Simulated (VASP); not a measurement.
Wanted: the native input for a VASP 6.6.1 run.

- Task: single point
- Functional: PBE
- Potentials or basis: VASP PAW PBE potentials, release 64 (V_sv)
- Cutoff: 520 eV
- k mesh: 16 × 16 × 16
- Occupations: fermi-dirac, width 0.28 eV
- Spin: collinear spin, ferromagnetic start
- Starting moments: [1.5] μB
- Dipole correction: no
- Further INCAR settings: ALGO = Normal; EDIFF = 1e-06; NBANDS = 16

The structure of V lies in POSCAR:

```
V
1.0
   -1.4988666745      1.4988666745      1.4988666745
    1.4988666745     -1.4988666745      1.4988666745
    1.4988666745      1.4988666745     -1.4988666745
V
1
Direct
    0.0000000000      0.0000000000      0.0000000000
```

The input as run:

INCAR

```
ALGO     = Normal         # electronic algorithm
EDIFF    = 1E-6           # SCF threshold, eV
ENCUT    = 520            # plane-wave cutoff, eV
GGA      = PE             # functional
ISIF     = 2              # what is computed and relaxed
ISMEAR   = -1             # smearing method
ISPIN    = 2              # spin polarisation
LASPH    = True           # aspherical terms in the spheres
LCHARG   = False          # write CHGCAR
LMAXMIX  = 4              # l up to which the mixer works
LORBIT   = 11             # projections on sites
LREAL    = False          # projectors in reciprocal space
LWAVE    = False          # write WAVECAR
MAGMOM   = 1.5            # initial moments
NBANDS   = 16             # bands
NELM     = 150            # most SCF steps
PREC     = Accurate       # precision mode
SIGMA    = 0.28           # smearing width, eV
```

KPOINTS

```
k-points
0
Gamma
  16 16 16
```

Potentials or basis: VASP PAW PBE potentials, release 64 (V_sv).

Command:

```bash
$ cat potpaw_PBE.64/V_sv/POTCAR > POTCAR
$ mpirun -np 1 vasp_std > vasp.out
```

It gave:

| Property | Result |
| --- | --- |
| Pressure | 2.5 GPa |
| Net moment | 0.00 μB per cell |
| Valence electrons inside the program's atomic spheres | V 11.65 |

Wall time 32 s on 1 thread of AMD EPYC 9R45 96-Core Processor (Zen 5), with other jobs on the host, peak memory 0.13 GiB.
